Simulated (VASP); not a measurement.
# CuO3 (ReO3 type): single point with PBE

The system is CuO3 (ReO3 type).

```
CELL_PARAMETERS angstrom
3.65638 0.00000 0.00000
0.00000 3.65638 0.00000
0.00000 0.00000 3.65638
ATOMIC_POSITIONS crystal
Cu 0.00000 0.00000 0.00000
O 0.50000 0.00000 0.00000
O 0.00000 0.50000 0.00000
O 0.00000 0.00000 0.50000
```

```
Program                : VASP 6.6.1
Task                   : single point
Functional             : PBE
Potentials or basis    : VASP PAW PBE potentials, release 64 (Cu, O)
Cutoff                 : 520 eV
k mesh                 : 29 × 29 × 29
Occupations            : fermi-dirac, width 0.0612256 eV
Spin                   : no spin polarisation
Dipole correction      : no
Further INCAR settings : ALGO = Normal; EDIFF = 1e-06; NBANDS = 22
```

* Pressure: 8.7 GPa
* Band gap on the k mesh: zero (an odd number of electrons rules out a gap without spin polarisation)

Levels at points of the mesh, in eV from the Fermi level:
```csv
k point,band 11,band 12,band 13,band 14,band 15,band 16,band 17,band 18,band 19,band 20
"(0.00, 0.00, 0.00)",-2.48,-0.53,-0.53,-0.53,-0.31,-0.31,-0.31,8.58,11.55,16.47
```

Wall time 25 min on 1 thread of Intel Xeon 8259CL, on a shared host, peak memory 0.68 GiB.

Caveat: the cell stands under pressure; an odd number of electrons without spin polarisation forces a metal; a magnetic or distorted state may lie lower; semilocal functionals often make such compounds metallic where correlation or magnetic order opens a gap, which also shifts bond lengths. With open d or f shells a metallic result of PBE can be an artefact of self-interaction; +U or a hybrid may open a gap.
